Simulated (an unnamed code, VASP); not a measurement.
Ga2AsP: VASP beside the unnamed code

```
Ga P As
1.0
     2.02049    1.16653    6.07028
    -2.02049    1.16653    6.07028
     0.00000   -2.33306    6.07028
Ga P As
2 1 1
Direct
  0.99756 0.99756 0.99756
  0.50249 0.50249 0.50249
  0.62502 0.62502 0.62502
  0.12493 0.12493 0.12493
```

Alike in both runs: task single point; functional PBEsol; k mesh 12 × 12 × 12; occupations gaussian, width 0.05 eV; no spin polarisation.

|  | VASP | unnamed code |
| --- | --- | --- |
| version | VASP 6.6.1 | unnamed code |
| potentials or method | VASP PAW PBE potentials, release 64 (Ga_d, P, As) | scalar-relativistic, plane waves, PAW |
| plane-wave cutoff (eV) | 500 | 420 |
| valence electrons in the cell | 36 | 46 |

The unnamed code gave:

* gap on the k mesh at the Fermi level (eV): 0.54
* least direct gap on the mesh (eV): 0.54
* pressure (GPa): 0.6
* traceless stress, the component that is largest in VASP (GPa): 10.20
* rms of the force components (eV/Å): 0.558

Task: Estimate VASP's values.

Result: gap on the k mesh at the Fermi level (eV): 0.54; least direct gap on the mesh (eV): 0.54; pressure (GPa): 0.6; traceless stress, the component that is largest in VASP (GPa): 10.18; rms of the force components (eV/Å): 0.555.

VASP's potentials were made for PBE, not for PBEsol. Atom by atom the forces differ by 0.010 eV/Å (rms over components). VASP's potentials hold 36 valence electrons a cell and the unnamed code's 46, so a difference there can come from the potentials and not from the codes.

Run times:

- unnamed code: 52 s of wall time on 1 thread of an Arm Neoverse V2, started by `dft run input.yaml --threads 1 --pin off --max-ram 2560MiB --backend cpu --events-out ev --progress --plain --runs-dir out`.

Each time is that of a single run on a host shared with other jobs, which can slow it. A time includes anything else that the run computed. The unnamed code was a development build.
